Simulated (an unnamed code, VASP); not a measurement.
BaAlSiH: VASP beside the unnamed code

```xyz
4
Lattice="4.3342 0.0000 0.0000 -2.1671 3.7536 0.0000 0.0000 0.0000 5.2626" Properties=species:S:1:pos:R:3 pbc="T T T"
Ba    4.3342    0.0000    0.0023
Al    2.1671    1.1512    2.4484
Si    0.0000    2.5024    2.8539
H     2.1671    1.2512    0.7100
```

Change from the starting cell: all Al atoms moved -0.100 Å, as atom 2 along Cartesian [0 1 0].

Alike in both runs: task single point; functional LDA; k mesh 9 × 9 × 6; occupations gaussian, width 0.05 eV; no spin polarisation.

```csv
,VASP,unnamed code
version,VASP 6.6.1,unnamed code
potentials or method,"VASP PAW LDA potentials, release 64 (Ba_sv, Al, Si, H), cutoff 520 eV","scalar-relativistic, plane waves, PAW"
valence electrons in the cell,18,18
```

VASP gave:

| Property | Result |
| --- | --- |
| gap on the k mesh at the Fermi level (eV) | 0.51 |
| least direct gap on the mesh (eV) | 1.14 |
| pressure (GPa) | -3.0 |
| traceless stress, the component that is largest in VASP (GPa) | 0.40 |
| rms of the force components (eV/Å) | 0.313 |

What did the unnamed code give for the same quantities?

gap on the k mesh at the Fermi level (eV): 0.52; least direct gap on the mesh (eV): 1.12; pressure (GPa): -3.4; traceless stress, the component that is largest in VASP (GPa): 0.39; rms of the force components (eV/Å): 0.312.

LDA's correlation is that of Perdew and Zunger in VASP and of Perdew and Wang (1992) in the unnamed code. Atom by atom the forces differ by 0.009 eV/Å (rms over components).

Spin-orbit coupling is off throughout.
